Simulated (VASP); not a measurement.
# PrCuAs2 (P-3m1) in VASP: further runs

PrCuAs2 is run at these levels: PBE; tasks: single point, relaxation of cell and atoms.

Everything below comes from runs of VASP 6.6.1. Logs are shortened: lines on timing, memory, paths and dates and some standing lists are left out, and cuts for length are marked.

## 1. The cell of the first run

The structure is trigonal, space group P-3m1 (No. 164). Conventional cell: a = 4.136 Å, b = 4.136 Å, c = 5.799 Å, α = 90.00°, β = 90.00°, γ = 120.00°. Pr (site symmetry -3m) has 6 As at 2.80 Å and 2 Cu at 2.90 Å within 3.7 Å. Cu (site symmetry -3m) has 6 As at 2.79 Å and 2 Pr at 2.90 Å within 3.7 Å. Within 3.8 Å of As (site symmetry 3m) lie 3 Cu at 2.79 Å and 3 Pr at 2.80 Å and 6 As at 3.75 to 3.76 Å.

The cell was generated, and may not be a known phase.

## 2. Single point, PBE

Contents of INCAR:

```
PREC     = Accurate       # precision mode
ENCUT    = 600            # plane-wave cutoff, eV
EDIFF    = 1E-6           # SCF threshold, eV
ISMEAR   = 0              # smearing method
SIGMA    = 0.1            # smearing width, eV
LREAL    = F              # projectors in reciprocal space
LASPH    = T              # aspherical terms in the spheres
NELM     = 200            # most SCF steps
ALGO     = Normal         # electronic algorithm
ISIF     = 2              # what is computed and relaxed
LWAVE    = F              # write WAVECAR
LCHARG   = F              # write CHGCAR
GGA      = PE             # functional
NBANDS   = 24             # bands
GGA_COMPAT= F            
LMAXMIX  = 6              # l up to which the mixer works
```

Contents of KPOINTS:

```
regular mesh
0
Gamma
  6 6 4
```

Contents of POSCAR:

```
PrCuAs2
1.0
    4.1358001700      0.0000000000      0.0000000000
   -2.0679000800      3.5817080100      0.0000000000
    0.0000000000      0.0000000000      5.7992888900
Pr Cu As
1 1 2
Direct
    0.0000000000      0.0000000000      0.5000000000
    0.0000000000      0.0000000000      0.0000000000
    0.3333333300      0.6666666700      0.2493190000
    0.6666666700      0.3333333300      0.7506810000
```

Potentials or basis: VASP PAW PBE potentials, release 64 (Pr_3, Cu, As), 4f in core.

Launch:

```bash
$ cat potpaw_PBE.64/Pr_3/POTCAR potpaw_PBE.64/Cu/POTCAR potpaw_PBE.64/As/POTCAR > POTCAR
$ mpirun -np 1 vasp_std > vasp.out
```

OUTCAR:

```text
PREC = Accurate
   ENCUT = 600
   EDIFF = 1E-6
   ISMEAR = 0
   LREAL = F
   LASPH = T
   NELM = 200
   ISIF = 2
   GGA = PE

 ion  position               nearest neighbor table
   1  0.000  0.000  0.500-   3 2.80   4 2.80   3 2.80   4 2.80   4 2.80   3 2.80   2 2.90   2 2.90

   2  0.000  0.000  0.000-   3 2.79   4 2.79   3 2.79   4 2.79   4 2.79   3 2.79   1 2.90   1 2.90

   3  0.333  0.667  0.249-   2 2.79   2 2.79   2 2.79   1 2.80   1 2.80   1 2.80
   4  0.667  0.333  0.751-   2 2.79   2 2.79   2 2.79   1 2.80   1 2.80   1 2.80

  LATTYP: Found a hexagonal cell.
 ALAT       =     4.1358001700
 C/A-ratio  =     1.4022168992

  Lattice vectors:

 A1 = (   4.1358001700,   0.0000000000,   0.0000000000)
 A2 = (  -2.0679000800,   3.5817080100,   0.0000000000)
 A3 = (   0.0000000000,   0.0000000000,   5.7992888900)

Analysis of symmetry for initial positions (statically):
=====================================================================
 Subroutine PRICEL returns:
 Original cell was already a primitive cell.

 Routine SETGRP: Setting up the symmetry group for a
 hexagonal supercell.

 Subroutine GETGRP returns: Found 12 space group operations
 (whereof 12 operations were pure point group operations)
 out of a pool of 24 trial point group operations.

The static configuration has the point symmetry D_3d.

Analysis of symmetry for dynamics (positions and initial velocities):
=====================================================================
 Subroutine PRICEL returns:
 Original cell was already a primitive cell.

 Routine SETGRP: Setting up the symmetry group for a
 hexagonal supercell.

 Subroutine GETGRP returns: Found 12 space group operations
 (whereof 12 operations were pure point group operations)
 out of a pool of 24 trial point group operations.

The dynamic configuration has the point symmetry D_3d.

 Subroutine INISYM returns: Found 12 space group operations
 (whereof 12 operations are pure point group operations),
 and found     1 'primitive' translations

----------------------------------------------------------------------------------------

                                     Primitive cell

  volume of cell :      85.9062

  direct lattice vectors                    reciprocal lattice vectors
     4.135800170  0.000000000  0.000000000     0.241791179  0.139598202  0.000000000
    -2.067900080  3.581708010  0.000000000     0.000000000  0.279196405  0.000000000
     0.000000000  0.000000000  5.799288890     0.000000000  0.000000000  0.172434935

  length of vectors
     4.135800170  4.135800166  5.799288890     0.279196405  0.279196405  0.172434935

  position of ions in fractional coordinates (direct lattice)
     0.000000000  0.000000000  0.500000000
     0.000000000  0.000000000  0.000000000
     0.333333330  0.666666670  0.249319000
     0.666666670  0.333333330  0.750681000

  ion indices of the primitive-cell ions
   primitive index   ion index
                 1           1
                 2           2
                 3           3
                 4           4

----------------------------------------------------------------------------------------

 KPOINTS: regular mesh

Automatic generation of k-mesh.
 Grid dimensions read from file:
 generate k-points for:    6    6    4

 Generating k-lattice:

  Cartesian coordinates                     Fractional coordinates (reciprocal lattice)
     0.040298530  0.023266367  0.000000000     0.166666667  0.000000000  0.000000000
     0.000000000  0.046532734  0.000000000     0.000000000  0.166666667  0.000000000
     0.000000000  0.000000000  0.043108734     0.000000000  0.000000000  0.250000000

  Length of vectors
     0.046532734  0.046532734  0.043108734

  Shift w.r.t. Gamma in fractional coordinates (k-lattice)
     0.000000000  0.000000000  0.000000000

 Subroutine IBZKPT returns following result:
 ===========================================

 Found     24 irreducible k-points:

 Following reciprocal coordinates:
            Coordinates               Weight
  0.000000  0.000000  0.000000      1.000000
  0.166667  0.000000  0.000000      6.000000
  0.333333  0.000000  0.000000      6.000000
  0.500000  0.000000  0.000000      3.000000
  0.166667  0.166667  0.000000      6.000000
  0.333333  0.166667  0.000000     12.000000
[... 16 lines left out ...]
  0.333333  0.166667  0.500000     12.000000
  0.333333  0.333333  0.500000      2.000000
   k-points           NKPTS =     24   k-points in BZ     NKDIM =     24   number of bands    NBANDS=     24
   number of dos      NEDOS =    301   number of ions     NIONS =      4
   total plane-waves  NPLWV =  62208
   dimension x,y,z NGX =    36 NGY =   36 NGZ =   48
   dimension x,y,z NGXF=    72 NGYF=   72 NGZF=   96
   ions per type =               1   1   2
   NGX,Y,Z   is equivalent  to a cutoff of  14.47, 14.47, 13.76 a.u.
   NGXF,Y,Z  is equivalent  to a cutoff of  28.94, 28.94, 27.52 a.u.
 SYSTEM =  unknown system
   PREC   = accura    normal or accurate (medium, high low for compatibility)
   ISTART =      0    job   : 0-new  1-cont  2-samecut
   ICHARG =      2    charge: 1-file 2-atom 10-const
   ISPIN  =      1    spin polarized calculation?
   LNONCOLLINEAR =      F non collinear calculations
   LSORBIT =      F    spin-orbit coupling
   LASPH  =      T    aspherical Exc in radial PAW
   ENCUT  =  600.0 eV  44.10 Ry    6.64 a.u.   8.26  8.26 11.58*2*pi/ulx,y,z
   NELM   =    200;   NELMIN=  2; NELMDL= -5     # of ELM steps
   EDIFF  = 0.1E-05   stopping-criterion for ELM
   LREAL  =      F    real-space projection
   EDIFFG = 0.1E-04   stopping-criterion for IOM
   NSW    =      0    number of steps for IOM
   IBRION =     -1    ionic relax: 0-MD 1-quasi-New 2-CG
   NFREE  =      0    steps in history (QN), initial steepest desc. (CG)
   ISIF   =      2    stress and relaxation
   ISYM   =      2    0-nonsym 1-usesym 2-fastsym
   POTIM  = 0.5000    time-step for ionic-motion
   TEBEG  =    0.0;   TEEND  =   0.0 temperature during run
   PSTRESS=    0.0 pullay stress
   NELECT =      32.0000    total number of electrons
   NUPDOWN=      -1.0000    fix difference up-down
   EMIN   =  10.00;   EMAX   =-10.00  energy-range for DOS
   EFERMI =   0.00;   METHOD = LEGACY
   ISMEAR =     0;   SIGMA  =   0.10  broadening in eV -4-tet -1-fermi 0-gaus
   EFERMI_NEDOS =   21; number of points for ismear=-14 and -15
   IALGO  =     38    algorithm
   IMIX   =      4    mixing-type and parameters
     AMIX     =   0.40;   BMIX     =  1.00
     AMIX_MAG =   1.60;   BMIX_MAG =  1.00
  volume/ion in A,a.u.               =      21.48       144.93
  Fermi-wavevector in a.u.,A,eV,Ry     =   1.177922  2.225951 18.878098  1.387501
  Thomas-Fermi vector in A             =   2.314260
   LORBIT       =      0    0 simple, 1 ext, 2 COOP (PROOUT), +10 PAW based schemes
   GGA     = PE    functional components
   LHFCALC =     F    Hartree Fock is set to
   AEXX    =    0.0000 exact exchange contribution
   IVDW    =     0    specifies the selected vdW correction
   LEPSILON=     F    determine dielectric tensor
   LRPA    =     F    only Hartree local field effects (RPA)
 non-spin polarized calculation
 Gauss-broadening in eV      SIGMA  =   0.10
  energy-cutoff  :      600.00
  volume of cell :       85.91
 maximum number of plane-waves:      2898
 NGX is ok and might be reduce to    36

 number of electron      31.9999994 magnetization

 Free energy of the ion-electron system (eV)
  ---------------------------------------------------
  ext. energy  EPLUGINS =         0.00000000
  ---------------------------------------------------
  free energy    TOTEN  =       -18.40864474 eV

  energy without entropy =      -18.39328980  energy(sigma->0) =      -18.40096727

 E-fermi :   4.3698     XC(G=0): -10.3894

 val. band max:        4.3429729288   @ k =   0.3333   0.3333   0.5000
 cond. band min:       4.3888579700   @ k =  -0.1667   0.5000   0.2500
 fundamental gap:      0.0458850412
 Fermi energy:         4.3697666405

 k-point     1 :       0.0000    0.0000    0.0000
  band No.  band energies     occupation
      1     -30.7549      2.00000
      2     -13.2419      2.00000
      3     -12.8048      2.00000
      4     -12.8048      2.00000
      5      -6.8506      2.00000
      6      -4.5199      2.00000
[... 16 lines left out ...]
     23      10.3392      0.00000
     24      10.3392      0.00000

 k-point     2 :       0.1667    0.0000    0.0000
  band No.  band energies     occupation
      1     -30.7457      2.00000
      2     -13.1949      2.00000
      3     -12.9864      2.00000
      4     -12.8354      2.00000
      5      -6.5000      2.00000
      6      -4.7887      2.00000
[... 16 lines left out ...]
     23       9.9571      0.00000
     24      10.6505      0.00000

 k-point     3 :       0.3333    0.0000    0.0000
  band No.  band energies     occupation
      1     -30.7272      2.00000
      2     -13.3222      2.00000
      3     -13.0863      2.00000
      4     -12.8956      2.00000
      5      -5.8519      2.00000
      6      -5.1407      2.00000
[... 16 lines left out ...]
     23      11.0891      0.00000
     24      11.4689      0.00000
[... 514 lines left out ...]
 k-point    23 :       0.3333    0.1667    0.5000
  band No.  band energies     occupation
      1     -30.7173      2.00000
      2     -13.3799      2.00000
      3     -13.0794      2.00000
      4     -13.0168      2.00000
      5      -5.7295      2.00000
      6      -4.9699      2.00000
[... 16 lines left out ...]
     23      11.1190      0.00000
     24      11.8645      0.00000

 k-point    24 :       0.3333    0.3333    0.5000
  band No.  band energies     occupation
      1     -30.7126      2.00000
      2     -13.2522      2.00000
      3     -13.2522      2.00000
      4     -13.0483      2.00000
      5      -5.3164      2.00000
      6      -5.3164      2.00000
[... 16 lines left out ...]
     23      11.1743      0.00000
     24      11.9804      0.00000

------------------------ aborting loop because EDIFF is reached ----------------------------------------

  FORCE on cell =-STRESS in cart. coord.  units (eV):
  Direction    XX          YY          ZZ          XY          YZ          ZX
  --------------------------------------------------------------------------------------
  -------------------------------------------------------------------------------------
  Total        3.7055486      3.7055486      7.6012151      0.0000000     -0.0000000      0.0000000
  in kB       69.1096400     69.1096399    141.7650377      0.0000001     -0.0000000      0.0000000
  external PRESSURE =      93.3281059 kB  Pullay stress =       0.0000000 kB

 VOLUME and BASIS-vectors are now :
 -----------------------------------------------------------------------------
  energy-cutoff  :      600.00
  volume of cell :       85.91
      direct lattice vectors                 reciprocal lattice vectors
     4.135800170  0.000000000  0.000000000     0.241791179  0.139598202  0.000000000
    -2.067900080  3.581708010  0.000000000     0.000000000  0.279196405  0.000000000
     0.000000000  0.000000000  5.799288890     0.000000000  0.000000000  0.172434935

 POSITION                                       TOTAL-FORCE (eV/Angst)
 -----------------------------------------------------------------------------------
      0.00000      0.00000      2.89964         0.000000      0.000000      0.000000
      0.00000      0.00000      0.00000         0.000000      0.000000      0.000000
     -0.00000      2.38781      1.44587         0.000000     -0.000000     -2.365076
      2.06790      1.19390      4.35342        -0.000000      0.000000      2.365076
 -----------------------------------------------------------------------------------
    total drift:                                0.000000      0.000000     -0.000000

  FREE ENERGIE OF THE ION-ELECTRON SYSTEM (eV)
  ---------------------------------------------------
  free  energy   TOTEN  =       -18.4086447380 eV

  energy  without entropy=      -18.3932897975  energy(sigma->0) =      -18.40096727
```

Run time: 57 s. Hardware: 1 thread of Intel Xeon Platinum 8488C (Sapphire Rapids), shared host; peak memory 0.28 GiB.

Results:

| Property | Result |
| --- | --- |
| Free energy | -18.4086 eV |
| Pressure | 9.3 GPa |
| Largest force | 2.365 eV/Å |
| Band gap on the k mesh | zero (bands 16 and 17 overlap by 1.60 eV) |

Forces in eV/Å, atoms in the order of the input:
```
Pr   0.000  0.000  0.000
Cu   0.000  0.000  0.000
As   0.000  0.000 -2.365
As   0.000  0.000  2.365
```

Stress tensor (GPa, compression positive):
```
 6.91  0.00  0.00
 0.00  6.91  0.00
 0.00  0.00 14.18
```

Caveat: the stress differs along the axes, from 7 to 14 GPa; spin-orbit coupling is left out, which moves the levels of the heavy elements; the 4f electrons are frozen in the core, so they carry no moment and show no levels; forces of over 1 eV/Å act on the atoms, so gaps and moduli don't describe the material at rest. Spin polarisation is off, so any magnetic state and its effect on volume and gap are missing.

[end of part 1 of 2]

The gap in the log of VASP goes by the Fermi energy; the results here count the filled bands.